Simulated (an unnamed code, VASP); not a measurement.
Two plane-wave programs on Sr3CuH2

```
Sr Cu H
1.0
     6.93811    0.00000    0.00000
    -3.46906    6.00858    0.00000
     0.00000    0.00000    3.38322
Sr Cu H
3 1 2
Direct
  0.50000 0.00000 0.50000
  0.50000 0.50000 0.50000
  0.00000 0.50000 0.50000
  0.00000 0.00000 0.00000
  0.33333 0.66667 0.00000
  0.66667 0.33333 0.00000
```

Change from the starting cell: species swapped into the GdB2Rh3 type (P6/mmm, No. 191).

Alike in both runs: functional PBE; k mesh 3 × 3 × 6; occupations gaussian, width 0.1 eV; no spin polarisation.

The unnamed code relaxed the structure, and its values are those at the end. VASP's run is a single point on that final structure, the one shown.

|  | VASP | unnamed code |
| --- | --- | --- |
| version | VASP 6.6.1 | unnamed code |
| potentials or method | VASP PAW PBE potentials, release 64 (Sr_sv, Cu, H) | scalar-relativistic, plane waves, PAW |
| plane-wave cutoff (eV) | 520 | 420 |
| valence electrons in the cell | 43 | 51 |

|  | VASP | unnamed code | unnamed code less VASP |
| --- | --- | --- | --- |
| gap on the k mesh at the Fermi level (eV) | none | none | - |
| pressure (GPa) | 0.2 | 0.1 | -0.10 |

A gap of «none» marks a metal or a gap that the smearing closes. VASP's potentials hold 43 valence electrons a cell and the unnamed code's 51, so a difference there can come from the potentials and not from the codes.

Run times:

- unnamed code: 20 s of wall time on 1 thread of an Arm Neoverse V2, started by `dft run input.yaml --threads 1 --pin off --max-ram 2560MiB --backend cpu --events-out ev --progress --plain --runs-dir out`.

Each time is that of a single run on a shared host, so it is rough. The unnamed code's time covers its whole relaxation, of 7 steps. The unnamed code was a development build. These times show the scale of the cost.
